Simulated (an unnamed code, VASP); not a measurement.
**TiAl in VASP and in the unnamed code**

Contents of POSCAR:

```
TiAl
1.0
    3.2208985869      0.0000000000      0.0000000000
    0.0000000000      3.2208985869      0.0000000000
    0.0000000000      0.0000000000      3.2208985869
Ti Al
1 1
Direct
    0.0000000000      0.0000000000      0.0000000000
    0.5000000000      0.5000000000      0.5000000000
```

Contents of INCAR.step1:

```
SYSTEM = TiAl
ALGO = Normal
EDIFF = 1E-5
ENCUT = 520
GGA = PE
ISIF = 2
ISMEAR = -1
LASPH = .True.
LREAL = .False.
LWAVE = .True.
NBANDS = 14
NELM = 100
PREC = Accurate
SIGMA = 0.05
```

Contents of INCAR.step2:

```
SYSTEM = TiAl
AEXX = 0.25
ALGO = Normal
EDIFF = 1E-7
ENCUT = 520
GGA = PE
ISIF = 2
ISMEAR = -1
ISTART = 1
LASPH = .True.
LCHARG = .True.
LELF = .True.
LHFCALC = .True.
LREAL = .False.
LVHAR = .True.
LWAVE = .False.
NBANDS = 14
NELM = 100
PREC = Accurate
PRECFOCK = Normal
SIGMA = 0.05
```

The input KPOINTS:

```
k-points
0
Gamma
  6 6 6
  0 0 0
```

input

```
crystal:
  lattice:
    - [3.2208985869, 0.0, 0.0]
    - [0.0, 3.2208985869, 0.0]
    - [0.0, 0.0, 3.2208985869]
  atoms:
    - { symbol: Ti, position: [0.0, 0.0, 0.0] }
    - { symbol: Al, position: [0.5, 0.5, 0.5] }
hamiltonian:
  xc: pbe0
  pseudopotentials: { kind: paw }
kpoints:
  mp_grid: { grid: [6, 6, 6] }
scf:
  occupations: { method: fermi_dirac, width: 0.05 }
output:
  forces: true
  stress: true
  eigenvalues: true
```

Alike in both runs: task single point; functional PBE0; k mesh 6 × 6 × 6; occupations fermi-dirac, width 0.05 eV; no spin polarisation.

|  | VASP | unnamed code |
| --- | --- | --- |
| version | VASP 6.6.1 | unnamed code |
| potentials or method | VASP PAW PBE potentials, release 64 (Ti_sv, Al) | unnamed-code PAW |
| plane-wave cutoff (eV) | 520 | 420 |
| valence electrons in the cell | 15 | 15 |

The unnamed code gave:

* gap on the k mesh at the Fermi level (eV): none
* pressure (GPa): -6.6

Problem. Estimate VASP's values.

Solution. gap on the k mesh at the Fermi level (eV): none; pressure (GPa): -6.8.

A gap of «none» marks a metal or a gap that the smearing closes. The functional is the same, so the differences come from potentials, cutoffs and numerics.

Run times:

|  | VASP | unnamed code |
| --- | --- | --- |
| wall time | not given | 14 s |
| run on | 1 core | 2 threads |
| processor | Intel Xeon 8259CL | AMD EPYC 7R13 (Zen 3) |
| GPUs | none | 1 NVIDIA H100 GPU |
| launch command | `mpirun -np 1 vasp_std > vasp.out` | not recorded |

Each run was timed once on a shared host, so it is rough. A run may also have computed things that aren't shown. The unnamed code was a development build.
